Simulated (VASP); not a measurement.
# Te2Mo in VASP: further runs

Runs on Te2Mo. Level: PBE+D3(BJ). Tasks: single point.

Everything below comes from runs of VASP 6.6.1. Logs are shortened: lines on timing, memory, paths and dates and some standing lists are left out, and cuts for length are marked.

## 1. The cell of the first run

The cell holds a slab with vacuum, 6 atoms: a = 3.504 Å, b = 3.504 Å, c = 24.768 Å, α = 90.00°, β = 90.00°, γ = 120.00°.

## 2. Single point, PBE+D3(BJ) (layers slid over each other)

INCAR reads:

```
  PREC = Accurate
  ENCUT = 520
  EDIFF = 1E-7
  ISMEAR = 0
  SIGMA = 0.05
  LREAL = False
  LASPH = True
  NELM = 80
  ALGO = Normal
  ISIF = 2
  LWAVE = False
  LCHARG = False
  LDIPOL = True
  IDIPOL = 3
  DIPOL = 0.5 0.5 0.392
  GGA = PE
  IVDW = 12
  NBANDS = 35
```

KPOINTS reads:

```
Automatic mesh
0
Gamma
  9 9 1
```

POSCAR reads:

```
Te2Mo
1.0
    3.5038818256      0.0000000000      0.0000000000
   -1.7519409128      3.0344506729      0.0000000000
    0.0000000000      0.0000000000     24.7677191314
Te Mo
4 2
Direct
    0.3333333333      0.6666666667      0.1816881069
    0.3333333333      0.6666666667      0.3284056769
    0.6666666667      0.6666666667      0.4547798490
    0.6666666667      0.6666666667      0.6014974190
    0.6666666667      0.3333333333      0.2550468919
    0.3333333333      1.0000000000      0.5281386340
```

Potentials or basis: VASP PAW PBE potentials, release 64 (Te, Mo_sv).

Command:

```console
> cat potpaw_PBE.64/Te/POTCAR potpaw_PBE.64/Mo_sv/POTCAR > POTCAR
> mpirun -np 1 vasp_std > vasp.out
```

OUTCAR:

```text
PREC = Accurate
   ENCUT = 520
   EDIFF = 1E-7
   ISMEAR = 0
   LREAL = False
   LASPH = True
   NELM = 80
   ISIF = 2
   GGA = PE
   IVDW = 12
 IVDW          = 12

 ion  position               nearest neighbor table
   1  0.333  0.667  0.182-   5 2.72   5 2.72   5 2.72   2 3.63
   2  0.333  0.667  0.328-   5 2.72   5 2.72   5 2.72   3 3.34   1 3.63
   3  0.667  0.667  0.455-   6 2.72   6 2.72   6 2.72   2 3.34   4 3.63
   4  0.667  0.667  0.601-   6 2.72   6 2.72   6 2.72   3 3.63
   5  0.667  0.333  0.255-   2 2.72   1 2.72   2 2.72   1 2.72   2 2.72   1 2.72
   6  0.333  0.000  0.528-   4 2.72   3 2.72   4 2.72   3 2.72   4 2.72   3 2.72

  LATTYP: Found a hexagonal cell.
 ALAT       =     3.5038818256
 C/A-ratio  =     7.0686513884

  Lattice vectors:

 A1 = (   3.5038818256,   0.0000000000,   0.0000000000)
 A2 = (  -1.7519409128,   3.0344506729,   0.0000000000)
 A3 = (   0.0000000000,   0.0000000000,  24.7677191314)

Analysis of symmetry for initial positions (statically):
=====================================================================
 Subroutine PRICEL returns:
 Original cell was already a primitive cell.

 Routine SETGRP: Setting up the symmetry group for a
 hexagonal supercell.

 Subroutine GETGRP returns: Found  2 space group operations
 (whereof  1 operations were pure point group operations)
 out of a pool of 24 trial point group operations.

The static configuration has the point symmetry C_1 .
 The point group associated with its full space group is S_2 .

Analysis of symmetry for dynamics (positions and initial velocities):
=====================================================================
 Subroutine PRICEL returns:
 Original cell was already a primitive cell.

 Routine SETGRP: Setting up the symmetry group for a
 hexagonal supercell.

 Subroutine GETGRP returns: Found  2 space group operations
 (whereof  1 operations were pure point group operations)
 out of a pool of 24 trial point group operations.

The dynamic configuration has the point symmetry C_1 .
 The point group associated with its full space group is S_2 .

 Subroutine INISYM returns: Found  2 space group operations
 (whereof  1 operations are pure point group operations),
 and found     1 'primitive' translations

----------------------------------------------------------------------------------------

                                     Primitive cell

  volume of cell :     263.3392

  direct lattice vectors                    reciprocal lattice vectors
     3.503881826  0.000000000  0.000000000     0.285397753  0.164774470  0.000000000
    -1.751940913  3.034450673  0.000000000     0.000000000  0.329548939  0.000000000
     0.000000000  0.000000000 24.767719131     0.000000000  0.000000000  0.040375135

  length of vectors
     3.503881826  3.503881826 24.767719131     0.329548939  0.329548939  0.040375135

  position of ions in fractional coordinates (direct lattice)
     0.333333333  0.666666667  0.181688107
     0.333333333  0.666666667  0.328405677
     0.666666667  0.666666667  0.454779849
     0.666666667  0.666666667  0.601497419
     0.666666667  0.333333333  0.255046892
     0.333333333  0.000000000  0.528138634

  ion indices of the primitive-cell ions
   primitive index   ion index
                 1           1
                 2           2
                 3           3
                 4           4
                 5           5
                 6           6

----------------------------------------------------------------------------------------

 KPOINTS: Automatic mesh

Automatic generation of k-mesh.
 Grid dimensions read from file:
 generate k-points for:    9    9    1

 Generating k-lattice:

  Cartesian coordinates                     Fractional coordinates (reciprocal lattice)
     0.031710861  0.018308274  0.000000000     0.111111111 -0.000000000  0.000000000
     0.000000000  0.036616549  0.000000000     0.000000000  0.111111111  0.000000000
     0.000000000  0.000000000  0.040375135     0.000000000  0.000000000  1.000000000

  Length of vectors
     0.036616549  0.036616549  0.040375135

  Shift w.r.t. Gamma in fractional coordinates (k-lattice)
     0.000000000  0.000000000  0.000000000

 Subroutine IBZKPT returns following result:
 ===========================================

 Found     41 irreducible k-points:

 Following reciprocal coordinates:
            Coordinates               Weight
  0.000000  0.000000  0.000000      1.000000
  0.111111  0.000000  0.000000      2.000000
  0.000000  0.111111  0.000000      2.000000
 -0.111111  0.111111  0.000000      2.000000
  0.222222  0.000000  0.000000      2.000000
  0.000000  0.222222  0.000000      2.000000
[... 16 lines left out ...]
  0.333333  0.111111  0.000000      2.000000
 -0.111111  0.444444  0.000000      2.000000
 [... further k-points ...]
   k-points           NKPTS =     41   k-points in BZ     NKDIM =     41   number of bands    NBANDS=     35
   number of dos      NEDOS =    301   number of ions     NIONS =      6
   total plane-waves  NPLWV = 150528
   dimension x,y,z NGX =    28 NGY =   28 NGZ =  192
   dimension x,y,z NGXF=    56 NGYF=   56 NGZF=  384
   ions per type =               4   2
   NGX,Y,Z   is equivalent  to a cutoff of  13.28, 13.28, 12.89 a.u.
   NGXF,Y,Z  is equivalent  to a cutoff of  26.57, 26.57, 25.77 a.u.
 SYSTEM =  unknown system
   PREC   = accura    normal or accurate (medium, high low for compatibility)
   ISTART =      0    job   : 0-new  1-cont  2-samecut
   ICHARG =      2    charge: 1-file 2-atom 10-const
   ISPIN  =      1    spin polarized calculation?
   LNONCOLLINEAR =      F non collinear calculations
   LSORBIT =      F    spin-orbit coupling
   LASPH  =      T    aspherical Exc in radial PAW
   ENCUT  =  520.0 eV  38.22 Ry    6.18 a.u.   6.51  6.51 46.05*2*pi/ulx,y,z
   NELM   =     80;   NELMIN=  2; NELMDL= -5     # of ELM steps
   EDIFF  = 0.1E-06   stopping-criterion for ELM
   LREAL  =      F    real-space projection
   EDIFFG = 0.1E-05   stopping-criterion for IOM
   NSW    =      0    number of steps for IOM
   IBRION =     -1    ionic relax: 0-MD 1-quasi-New 2-CG
   NFREE  =      0    steps in history (QN), initial steepest desc. (CG)
   ISIF   =      2    stress and relaxation
   ISYM   =      2    0-nonsym 1-usesym 2-fastsym
   POTIM  = 0.5000    time-step for ionic-motion
   TEBEG  =    0.0;   TEEND  =   0.0 temperature during run
   PSTRESS=    0.0 pullay stress
   NELECT =      52.0000    total number of electrons
   NUPDOWN=      -1.0000    fix difference up-down
   EMIN   =  10.00;   EMAX   =-10.00  energy-range for DOS
   EFERMI =   0.00;   METHOD = LEGACY
   ISMEAR =     0;   SIGMA  =   0.05  broadening in eV -4-tet -1-fermi 0-gaus
   EFERMI_NEDOS =   21; number of points for ismear=-14 and -15
   IALGO  =     38    algorithm
   IMIX   =      4    mixing-type and parameters
     AMIX     =   0.40;   BMIX     =  1.00
     AMIX_MAG =   1.60;   BMIX_MAG =  1.00
  volume/ion in A,a.u.               =      43.89       296.18
  Fermi-wavevector in a.u.,A,eV,Ry     =   0.953317  1.801508 12.365161  0.908814
  Thomas-Fermi vector in A             =   2.081961
   LORBIT       =      0    0 simple, 1 ext, 2 COOP (PROOUT), +10 PAW based schemes
   GGA     = PE    functional components
   LHFCALC =     F    Hartree Fock is set to
   AEXX    =    0.0000 exact exchange contribution
   IVDW    =    12    specifies the selected vdW correction
   LEPSILON=     F    determine dielectric tensor
   LRPA    =     F    only Hartree local field effects (RPA)
 non-spin polarized calculation
 Gauss-broadening in eV      SIGMA  =   0.05
  energy-cutoff  :      520.00
  volume of cell :      263.34
 maximum number of plane-waves:      7173
 NGX is ok and might be reduce to    28

 dipolmoment           0.000000      0.000000      0.000071 electrons x Angstroem

 number of electron      51.9999998 magnetization

 dipolmoment           0.000000      0.000000     -0.000001 electrons x Angstroem

 Free energy of the ion-electron system (eV)
  ---------------------------------------------------
  ext. energy  EPLUGINS =         0.00000000
  ---------------------------------------------------
  free energy    TOTEN  =       -35.75742060 eV

  energy without entropy =      -35.75742060  energy(sigma->0) =      -35.75742060

 E-fermi :   3.0856     XC(G=0):  -6.3321

 val. band max:        2.8094753662   @ k =   0.0000   0.0000   0.0000
 cond. band min:       3.4975822181   @ k =   0.1111   0.2222   0.0000
 fundamental gap:      0.6881068518
 Fermi energy:         3.0856183555

 k-point     1 :       0.0000    0.0000    0.0000
  band No.  band energies     occupation
      1     -58.1719      2.00000
      2     -58.1719      2.00000
      3     -32.3522      2.00000
      4     -32.3522      2.00000
      5     -32.2062      2.00000
      6     -32.2062      2.00000
[... 27 lines left out ...]
     34       6.0069      0.00000
     35       6.6876      0.00000

 k-point     2 :       0.1111    0.0000    0.0000
  band No.  band energies     occupation
      1     -58.1707      2.00000
      2     -58.1707      2.00000
      3     -32.3488      2.00000
      4     -32.3488      2.00000
      5     -32.2198      2.00000
      6     -32.2198      2.00000
[... 27 lines left out ...]
     34       5.8223      0.00000
     35       6.9262      0.00000

 k-point     3 :       0.0000    0.1111    0.0000
  band No.  band energies     occupation
      1     -58.1707      2.00000
      2     -58.1707      2.00000
      3     -32.3488      2.00000
      4     -32.3488      2.00000
      5     -32.2213      2.00000
      6     -32.2213      2.00000
[... 27 lines left out ...]
     34       5.8438      0.00000
     35       6.9215      0.00000
[... 723 lines left out ...]
 k-point    23 :       0.3333    0.1111    0.0000
  band No.  band energies     occupation
      1     -58.1624      2.00000
      2     -58.1624      2.00000
      3     -32.3297      2.00000
      4     -32.3297      2.00000
      5     -32.3153      2.00000
      6     -32.3153      2.00000
[... 27 lines left out ...]
     34       6.3910      0.00000
     35       7.3493      0.00000

 k-point    24 :      -0.1111    0.4444    0.0000
  band No.  band energies     occupation
      1     -58.1624      2.00000
      2     -58.1624      2.00000
      3     -32.3271      2.00000
      4     -32.3271      2.00000
      5     -32.3197      2.00000
      6     -32.3197      2.00000
[... 27 lines left out ...]
     34       6.1516      0.00000
     35       7.1074      0.00000

 [... further k-points ...]

------------------------ aborting loop because EDIFF is reached ----------------------------------------

 vacuum level on the upper side and lower side of the slab       (xc-potential included)        -0.113        -0.114

 Edisp (eV)   -2.86785

 E8    (eV) :    -1.3567

  FORCE on cell =-STRESS in cart. coord.  units (eV):
  Direction    XX          YY          ZZ          XY          YZ          ZX
  --------------------------------------------------------------------------------------
  -------------------------------------------------------------------------------------
  Total       0.38240    -0.10995     1.60873     0.16800    -0.24910     1.30283
  in kB       2.32657    -0.66893     9.78765     1.02210    -1.51552     7.92655
  external pressure =        3.82 kB  Pullay stress =        0.00 kB

 VOLUME and BASIS-vectors are now :
 -----------------------------------------------------------------------------
  energy-cutoff  :      520.00
  volume of cell :      263.34
      direct lattice vectors                 reciprocal lattice vectors
     3.503881826  0.000000000  0.000000000     0.285397753  0.164774470  0.000000000
    -1.751940913  3.034450673  0.000000000     0.000000000  0.329548939  0.000000000
     0.000000000  0.000000000 24.767719131     0.000000000  0.000000000  0.040375135

 POSITION                                       TOTAL-FORCE (eV/Angst)
 -----------------------------------------------------------------------------------
     -0.00000      2.02297      4.50000         0.006620     -0.013812      0.006483
     -0.00000      2.02297      8.13386        -0.254581      0.025707     -0.435163
      1.16796      2.02297     11.26386         0.254581     -0.025707      0.435163
      1.16796      2.02297     14.89772        -0.006620      0.013812     -0.006483
      1.75194      1.01148      6.31693        -0.085220      0.046265     -0.054186
      1.16796      0.00000     13.08079         0.085220     -0.046265      0.054186
 -----------------------------------------------------------------------------------
    total drift:                               -0.000018      0.000001     -0.000008

  FREE ENERGIE OF THE ION-ELECTRON SYSTEM (eV)
  ---------------------------------------------------
  free  energy   TOTEN  =       -38.6252708654 eV

  energy  without entropy=      -38.6252708654  energy(sigma->0) =      -38.62527087

 vacuum level on the upper side and lower side of the slab         7.236         7.236
```

Wall time 13 min (1 thread of AMD EPYC 7R43 (Zen 3), shared host); peak memory 0.53 GiB.

What came out:

```
Free energy                : -38.6253 eV
Largest force              : 0.505 eV/Å
Band gap on the k mesh     : 0.69 eV (least direct gap 1.13 eV)
Dispersion energy per atom : -0.478 eV
```

Forces in eV/Å, atoms in the order of the input:
```
Te   0.007 -0.014  0.006
Te  -0.255  0.026 -0.435
Te   0.255 -0.026  0.435
Te  -0.007  0.014 -0.006
Mo  -0.085  0.046 -0.054
Mo   0.085 -0.046  0.054
```

Levels at points of the mesh, in eV from the valence-band top:
```tsv
k point	band 22	band 23	band 24	band 25	band 26	band 27	band 28	band 29	band 30	band 31
(0.00, 0.00, 0.00)	-1.18	-1.16	-1.16	-1.06	0.00	2.67	2.70	2.89	2.90	3.06
```

Caveat: the cell differs from its parent crystal (layers slid over each other); spin-orbit coupling is left out, which moves the levels of the heavy elements.

## 3. Single point, PBE+D3(BJ) (layers slid over each other)

INCAR reads:

```
PREC = Accurate ; ENCUT = 520
EDIFF = 1E-6 ; ISMEAR = 0
SIGMA = 0.05 ; LREAL = False
LASPH = True ; NELM = 100
ALGO = Normal ; ISIF = 2
LWAVE = False ; LCHARG = False
LDIPOL = True ; IDIPOL = 3
DIPOL = 0.5 0.5 0.402 ; GGA = PE
IVDW = 12 ; NBANDS = 35
```

KPOINTS is that of step 2.

POSCAR reads:

```
Te2Mo
1.0
    3.5038818256      0.0000000000      0.0000000000
   -1.7519409128      3.0344506729      0.0000000000
    0.0000000000      0.0000000000     24.7677191314
Te Mo
4 2
Direct
    0.3333333333      0.6666666667      0.1816881069
    0.3333333333      0.6666666667      0.3284056769
    0.6666666667      0.6666666667      0.4757749191
    0.6666666667      0.6666666667      0.6224924891
    0.6666666667      0.3333333333      0.2550468919
    0.3333333333      1.0000000000      0.5491337041
```

Potentials or basis: VASP PAW PBE potentials, release 64 (Te, Mo_sv).

Command:

```console
> cat potpaw_PBE.64/Te/POTCAR potpaw_PBE.64/Mo_sv/POTCAR > POTCAR
> mpirun -np 1 vasp_std > vasp.out
```

Wall time 7.5 min (1 thread of AMD EPYC 7R43 (Zen 3), shared host); peak memory 0.54 GiB.

It converged, with:

* Free energy: -38.7205 eV
* Largest force: 0.063 eV/Å
* Band gap on the k mesh: 1.10 eV (least direct gap 1.16 eV)
* Dispersion energy per atom: -0.459 eV

Forces on the atoms (eV/Å):
```
Te   0.002 -0.003 -0.001
Te  -0.060  0.012  0.012
Te   0.060 -0.012 -0.012
Te  -0.002  0.003  0.001
Mo  -0.026  0.013  0.001
Mo   0.026 -0.013 -0.001
```

Levels at points of the mesh, in eV from the valence-band top:
```csv
k point,band 24,band 25,band 26,band 27,band 28,band 29
"(0.00, 0.00, 0.00)",-0.84,-0.73,-0.16,3.14,3.14,3.20
```

Caveat: the cell differs from its parent crystal (layers slid over each other); spin-orbit coupling is left out, which moves the levels of the heavy elements.
